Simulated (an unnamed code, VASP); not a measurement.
**One calculation of AlP, two programs**

Contents of INCAR:

```
ALGO = Normal ; EDIFF = 1E-6
ENCUT = 500 ; GGA_COMPAT = F
ISIF = 2 ; ISMEAR = 0
LASPH = T ; LCHARG = F
LREAL = F ; LWAVE = F
NBANDS = 11 ; NELM = 120
PREC = Accurate ; SIGMA = 0.02
```

The input KPOINTS:

```
k-points
0
Gamma
  10 10 10
```

The input POSCAR:

```
AlP
1.0
    0.0000000000      2.7168541817      2.7168541817
    2.7168541817      0.0000000000      2.7168541817
    2.7168541817      2.7168541817      0.0000000000
Al P
1 1
Direct
    0.0000000000      0.0000000000      0.0000000000
    0.2500000000      0.2500000000      0.2500000000
```

Input for the unnamed code:

```yaml
crystal:
  lattice:
    - [0.0, 2.7168541817, 2.7168541817]
    - [2.7168541817, 0.0, 2.7168541817]
    - [2.7168541817, 2.7168541817, 0.0]
  atoms:
    - { symbol: Al, position: [0.0, 0.0, 0.0] }
    - { symbol: P, position: [0.25, 0.25, 0.25] }
basis:
  ecutwfc: 420
kpoints:
  mp_grid: { grid: [10, 10, 10] }
  band_path:
    path:
      - [[0.0, 0.0, 0.0], [-0.5, -0.5, 0.0], [-0.375, -0.375, 0.25]]
      - [[-0.375, 0.0, 0.375], [0.0, 0.0, 0.0], [0.0, 0.0, 0.5], [-0.5, -0.25, 0.25], [-0.5, -0.5, 0.0]]
    npoints: 10
hamiltonian:
  xc: lda
  pseudopotentials: { kind: paw, paw: { folder: soft_1 } }
scf:
  occupations: { method: gaussian, width: 0.02 }
  n_extra_bands: 7
output:
  forces: true
  stress: true
  eigenvalues: true
```

Alike in both runs: task single point; functional LDA; k mesh 10 × 10 × 10; occupations gaussian, width 0.02 eV; no spin polarisation.

|  | VASP | unnamed code |
| --- | --- | --- |
| version | VASP 6.6.1 | unnamed code |
| potentials or method | VASP PAW LDA potentials, release 64 (Al, P), cutoff 500 eV | scalar-relativistic, plane waves, PAW |
| valence electrons in the cell | 8 | 8 |

```csv
,VASP,unnamed code,unnamed code less VASP
gap on the k mesh at the Fermi level (eV),1.41,1.42,+0.005
least direct gap on the mesh (eV),3.24,3.23,-0.016
pressure (GPa),0.1,0.0,-0.05
```

LDA's correlation is that of Perdew and Zunger in VASP and of Perdew and Wang (1992) in the unnamed code.

Run times:

|  | unnamed code | VASP |
| --- | --- | --- |
| wall time | 0.58 s | not given |
| run on | 4 threads | 1 core |
| processor | Intel Xeon 6975P-C (Granite Rapids) | AMD EPYC 9R45 (Zen 5) |
| launch command | `dft run input.yaml --threads 4 --pin off --max-ram 10240MiB --backend cpu --events-out ev --progress --plain --runs-dir out` | `mpirun -np 1 vasp_std > vasp.out` |

Each time is that of a single run on a shared host, so it is rough. A time includes anything else that the run computed. The unnamed code was a development build. These times show the scale of the cost.
